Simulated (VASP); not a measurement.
# GeW (CsCl type) (Pm-3m) in VASP: a series of runs

The runs below take GeW (CsCl type) through single point, with PBE.

Everything below comes from runs of VASP 6.6.1. Logs are shortened: lines on timing, memory, paths and dates and some standing lists are left out, and cuts for length are marked.

## Step 1: The cell of the first run

Symmetry: Pm-3m, No. 221, cubic system. The conventional cell has a = 2.969 Å, b = 2.969 Å, c = 2.969 Å, α = 90.00°, β = 90.00°, γ = 90.00°. Within 3.4 Å of W (site symmetry m-3m) lie 8 Ge at 2.57 Å and 6 W at 2.97 Å. Ge (site symmetry m-3m) has 8 W at 2.57 Å and 6 Ge at 2.97 Å within 3.4 Å.

## Step 2: Single point, PBE (13.09 Å³/atom)

File INCAR:

```
ALGO = Normal ; EDIFF = 1E-6
ENCUT = 500 ; GGA = PE
GGA_COMPAT = F ; ISIF = 2
ISMEAR = -1 ; LASPH = T
LCHARG = F ; LREAL = F
LWAVE = F ; NBANDS = 21
NELM = 120 ; PREC = Accurate
SIGMA = 0.05
```

File KPOINTS:

```
k-points
0
Gamma
  14 14 14
```

File POSCAR:

```
GeW
1.0
    2.9693599070      0.0000000000      0.0000000000
    0.0000000000      2.9693599070      0.0000000000
    0.0000000000      0.0000000000      2.9693599070
W Ge
1 1
Direct
    0.0000000000      0.0000000000      0.0000000000
    0.5000000000      0.5000000000      0.5000000000
```

Potentials or basis: VASP PAW PBE potentials, release 64 (W_sv, Ge_d).

The run is started by

```
$ cat potpaw_PBE.64/W_sv/POTCAR potpaw_PBE.64/Ge_d/POTCAR > POTCAR
$ mpirun -np 1 vasp_std > vasp.out
```

OUTCAR:

```text
EDIFF = 1E-6
   ENCUT = 500
   GGA = PE
   ISIF = 2
   ISMEAR = -1
   LASPH = T
   LREAL = F
   NELM = 120
   PREC = Accurate

 ion  position               nearest neighbor table
   1  0.000  0.000  0.000-   2 2.57   2 2.57   2 2.57   2 2.57   2 2.57   2 2.57   2 2.57   2 2.57

   2  0.500  0.500  0.500-   1 2.57   1 2.57   1 2.57   1 2.57   1 2.57   1 2.57   1 2.57   1 2.57

  LATTYP: Found a simple cubic cell.
 ALAT       =     2.9693599070

  Lattice vectors:

 A1 = (   2.9693599070,   0.0000000000,   0.0000000000)
 A2 = (   0.0000000000,   2.9693599070,   0.0000000000)
 A3 = (   0.0000000000,   0.0000000000,   2.9693599070)

Analysis of symmetry for initial positions (statically):
=====================================================================
 Subroutine PRICEL returns:
 Original cell was already a primitive cell.

 Routine SETGRP: Setting up the symmetry group for a
 simple cubic supercell.

 Subroutine GETGRP returns: Found 48 space group operations
 (whereof 48 operations were pure point group operations)
 out of a pool of 48 trial point group operations.

The static configuration has the point symmetry O_h .

Analysis of symmetry for dynamics (positions and initial velocities):
=====================================================================
 Subroutine PRICEL returns:
 Original cell was already a primitive cell.

 Routine SETGRP: Setting up the symmetry group for a
 simple cubic supercell.

 Subroutine GETGRP returns: Found 48 space group operations
 (whereof 48 operations were pure point group operations)
 out of a pool of 48 trial point group operations.

The dynamic configuration has the point symmetry O_h .

 Subroutine INISYM returns: Found 48 space group operations
 (whereof 48 operations are pure point group operations),
 and found     1 'primitive' translations

----------------------------------------------------------------------------------------

                                     Primitive cell

  volume of cell :      26.1811

  direct lattice vectors                    reciprocal lattice vectors
     2.969359907  0.000000000  0.000000000     0.336772918  0.000000000  0.000000000
     0.000000000  2.969359907  0.000000000     0.000000000  0.336772918  0.000000000
     0.000000000  0.000000000  2.969359907     0.000000000  0.000000000  0.336772918

  length of vectors
     2.969359907  2.969359907  2.969359907     0.336772918  0.336772918  0.336772918

  position of ions in fractional coordinates (direct lattice)
     0.000000000  0.000000000  0.000000000
     0.500000000  0.500000000  0.500000000

  ion indices of the primitive-cell ions
   primitive index   ion index
                 1           1
                 2           2

----------------------------------------------------------------------------------------

 KPOINTS: k-points

Automatic generation of k-mesh.
 Grid dimensions read from file:
 generate k-points for:   14   14   14

 Generating k-lattice:

  Cartesian coordinates                     Fractional coordinates (reciprocal lattice)
     0.024055208  0.000000000  0.000000000     0.071428571  0.000000000  0.000000000
     0.000000000  0.024055208  0.000000000     0.000000000  0.071428571  0.000000000
     0.000000000  0.000000000  0.024055208     0.000000000  0.000000000  0.071428571

  Length of vectors
     0.024055208  0.024055208  0.024055208

  Shift w.r.t. Gamma in fractional coordinates (k-lattice)
     0.000000000  0.000000000  0.000000000

 Subroutine IBZKPT returns following result:
 ===========================================

 Found    120 irreducible k-points:

 Following reciprocal coordinates:
            Coordinates               Weight
  0.000000  0.000000  0.000000      1.000000
  0.071429  0.000000  0.000000      6.000000
  0.142857  0.000000  0.000000      6.000000
  0.214286  0.000000  0.000000      6.000000
  0.285714  0.000000  0.000000      6.000000
  0.357143  0.000000  0.000000      6.000000
[... 16 lines left out ...]
  0.285714  0.214286  0.000000     24.000000
  0.357143  0.214286  0.000000     24.000000
 [... further k-points ...]
   k-points           NKPTS =    120   k-points in BZ     NKDIM =    120   number of bands    NBANDS=     21
   number of dos      NEDOS =    301   number of ions     NIONS =      2
   total plane-waves  NPLWV =  13824
   dimension x,y,z NGX =    24 NGY =   24 NGZ =   24
   dimension x,y,z NGXF=    48 NGYF=   48 NGZF=   48
   ions per type =               1   1
   NGX,Y,Z   is equivalent  to a cutoff of  13.44, 13.44, 13.44 a.u.
   NGXF,Y,Z  is equivalent  to a cutoff of  26.87, 26.87, 26.87 a.u.
 SYSTEM =  unknown system
   PREC   = accura    normal or accurate (medium, high low for compatibility)
   ISTART =      0    job   : 0-new  1-cont  2-samecut
   ICHARG =      2    charge: 1-file 2-atom 10-const
   ISPIN  =      1    spin polarized calculation?
   LNONCOLLINEAR =      F non collinear calculations
   LSORBIT =      F    spin-orbit coupling
   LASPH  =      T    aspherical Exc in radial PAW
   ENCUT  =  500.0 eV  36.75 Ry    6.06 a.u.   5.41  5.41  5.41*2*pi/ulx,y,z
   NELM   =    120;   NELMIN=  2; NELMDL= -5     # of ELM steps
   EDIFF  = 0.1E-05   stopping-criterion for ELM
   LREAL  =      F    real-space projection
   EDIFFG = 0.1E-04   stopping-criterion for IOM
   NSW    =      0    number of steps for IOM
   IBRION =     -1    ionic relax: 0-MD 1-quasi-New 2-CG
   NFREE  =      0    steps in history (QN), initial steepest desc. (CG)
   ISIF   =      2    stress and relaxation
   ISYM   =      2    0-nonsym 1-usesym 2-fastsym
   POTIM  = 0.5000    time-step for ionic-motion
   TEBEG  =    0.0;   TEEND  =   0.0 temperature during run
   PSTRESS=    0.0 pullay stress
   NELECT =      28.0000    total number of electrons
   NUPDOWN=      -1.0000    fix difference up-down
   EMIN   =  10.00;   EMAX   =-10.00  energy-range for DOS
   EFERMI =   0.00;   METHOD = LEGACY
   ISMEAR =    -1;   SIGMA  =   0.05  broadening in eV -4-tet -1-fermi 0-gaus
   EFERMI_NEDOS =   21; number of points for ismear=-14 and -15
   IALGO  =     38    algorithm
   IMIX   =      4    mixing-type and parameters
     AMIX     =   0.40;   BMIX     =  1.00
     AMIX_MAG =   1.60;   BMIX_MAG =  1.00
  volume/ion in A,a.u.               =      13.09        88.34
  Fermi-wavevector in a.u.,A,eV,Ry     =   1.674164  3.163711 38.134751  2.802825
  Thomas-Fermi vector in A             =   2.759008
   LORBIT       =      0    0 simple, 1 ext, 2 COOP (PROOUT), +10 PAW based schemes
   GGA     = PE    functional components
   LHFCALC =     F    Hartree Fock is set to
   AEXX    =    0.0000 exact exchange contribution
   IVDW    =     0    specifies the selected vdW correction
   LEPSILON=     F    determine dielectric tensor
   LRPA    =     F    only Hartree local field effects (RPA)
 non-spin polarized calculation
  energy-cutoff  :      500.00
  volume of cell :       26.18
 maximum number of plane-waves:       691
 NGX is ok and might be reduce to    24

 number of electron      27.9999999 magnetization

 Free energy of the ion-electron system (eV)
  ---------------------------------------------------
  ext. energy  EPLUGINS =         0.00000000
  ---------------------------------------------------
  free energy    TOTEN  =       -16.02134295 eV

  energy without entropy =      -16.00649555  energy(sigma->0) =      -16.01391925

 E-fermi :  12.6629     XC(G=0): -14.0459

 val. band max:       12.6600242135   @ k =   0.4286   0.2143   0.2143
 cond. band min:      12.6655140226   @ k =   0.5000   0.4286   0.0714
 fundamental gap:      0.0054898092
 Fermi energy:        12.6629312911

 k-point     1 :       0.0000    0.0000    0.0000
  band No.  band energies     occupation
      1     -61.0718      2.00000
      2     -25.2328      2.00000
      3     -25.2328      2.00000
      4     -25.2328      2.00000
      5     -11.9926      2.00000
      6     -11.9926      2.00000
[... 13 lines left out ...]
     20      25.8132      0.00000
     21      25.8132      0.00000

 k-point     2 :       0.0714    0.0000    0.0000
  band No.  band energies     occupation
      1     -61.0707      2.00000
      2     -25.2582      2.00000
      3     -25.2308      2.00000
      4     -25.2308      2.00000
      5     -11.9918      2.00000
      6     -11.9864      2.00000
[... 13 lines left out ...]
     20      25.1079      0.00000
     21      26.0945      0.00000

 k-point     3 :       0.1429    0.0000    0.0000
  band No.  band energies     occupation
      1     -61.0674      2.00000
      2     -25.3288      2.00000
      3     -25.2253      2.00000
      4     -25.2253      2.00000
      5     -11.9896      2.00000
      6     -11.9691      2.00000
[... 13 lines left out ...]
     20      23.7762      0.00000
     21      27.1034      0.00000

 k-point     4 :       0.2143    0.0000    0.0000
  band No.  band energies     occupation
      1     -61.0628      2.00000
      2     -25.4293      2.00000
      3     -25.2173      2.00000
      4     -25.2173      2.00000
      5     -11.9865      2.00000
      6     -11.9442      2.00000
[... 13 lines left out ...]
     20      23.7324      0.00000
     21      28.9439      0.00000

 k-point     5 :       0.2857    0.0000    0.0000
  band No.  band energies     occupation
      1     -61.0577      2.00000
      2     -25.5390      2.00000
      3     -25.2083      2.00000
      4     -25.2083      2.00000
      5     -11.9831      2.00000
      6     -11.9165      2.00000
[... 13 lines left out ...]
     20      23.9263      0.00000
     21      28.6004      0.00000
[... 382 lines left out ...]
     20      22.5787      0.00000
     21      25.4860      0.00000

 k-point    22 :       0.2143    0.2143    0.0000
  band No.  band energies     occupation
      1     -61.0540      2.00000
      2     -25.4178      2.00000
      3     -25.3973      2.00000
      4     -25.2003      2.00000
      5     -11.9627      2.00000
      6     -11.9185      2.00000
[... 13 lines left out ...]
     20      26.9543      0.00000
     21      27.5085      0.00000

 k-point    23 :       0.2857    0.2143    0.0000
  band No.  band energies     occupation
      1     -61.0489      2.00000
      2     -25.5149      2.00000
      3     -25.3942      2.00000
      4     -25.1906      2.00000
      5     -11.9569      2.00000
      6     -11.9267      2.00000
[... 13 lines left out ...]
     20      25.8344      0.00000
     21      27.6171      0.00000

 k-point    24 :       0.3571    0.2143    0.0000
  band No.  band energies     occupation
      1     -61.0443      2.00000
      2     -25.6087      2.00000
      3     -25.3835      2.00000
      4     -25.1818      2.00000
      5     -11.9536      2.00000
      6     -11.9340      2.00000
[... 13 lines left out ...]
     20      24.1842      0.00000
     21      27.3752      0.00000

 [... further k-points ...]

------------------------ aborting loop because EDIFF is reached ----------------------------------------

  FORCE on cell =-STRESS in cart. coord.  units (eV):
  Direction    XX          YY          ZZ          XY          YZ          ZX
  --------------------------------------------------------------------------------------
  -------------------------------------------------------------------------------------
  Total        8.0005150      8.0005150      8.0005150     -0.0000000      0.0000000     -0.0000000
  in kB      489.5984153    489.5984153    489.5984153     -0.0000000      0.0000000     -0.0000000
  external PRESSURE =     489.5984153 kB  Pullay stress =       0.0000000 kB

 VOLUME and BASIS-vectors are now :
 -----------------------------------------------------------------------------
  energy-cutoff  :      500.00
  volume of cell :       26.18
      direct lattice vectors                 reciprocal lattice vectors
     2.969359907  0.000000000  0.000000000     0.336772918  0.000000000  0.000000000
     0.000000000  2.969359907  0.000000000     0.000000000  0.336772918  0.000000000
     0.000000000  0.000000000  2.969359907     0.000000000  0.000000000  0.336772918

 POSITION                                       TOTAL-FORCE (eV/Angst)
 -----------------------------------------------------------------------------------
      0.00000      0.00000      0.00000         0.000000      0.000000      0.000000
      1.48468      1.48468      1.48468         0.000000      0.000000      0.000000
 -----------------------------------------------------------------------------------
    total drift:                                0.000000      0.000000     -0.000000

  FREE ENERGIE OF THE ION-ELECTRON SYSTEM (eV)
  ---------------------------------------------------
  free  energy   TOTEN  =       -16.0213429545 eV

  energy  without entropy=      -16.0064955518  energy(sigma->0) =      -16.01391925
```

Run time: 40 s. Hardware: 1 thread of Intel Xeon 8481C, shared host; peak memory 0.19 GiB.

What came out:

* Free energy: -16.0213 eV
* Pressure: 49.0 GPa
* Band gap on the k mesh: zero (bands 14 and 15 overlap by 5.21 eV)

Levels at points of the mesh, in eV from the Fermi level:
```csv
k point,band 10,band 11,band 12,band 13,band 14,band 15,band 16,band 17,band 18,band 19
"(0.00, 0.00, 0.00)",-14.38,-4.14,-4.14,1.96,1.96,1.96,2.57,2.57,2.57,9.38
"(0.50, 0.00, 0.00)",-10.11,-8.96,-3.22,-2.30,-2.30,2.24,4.23,6.90,10.43,11.07
"(0.50, 0.50, 0.00)",-10.28,-4.13,-4.13,-3.89,-0.33,-0.33,4.29,5.23,5.74,6.54
"(0.50, 0.50, 0.50)",-7.05,-7.05,-7.05,-5.06,4.26,4.26,4.26,4.50,4.50,10.05
```

Caveat: the cell stands under pressure; spin-orbit coupling is left out, which moves the levels of the heavy elements.

(Continued in part 2 of 2.)
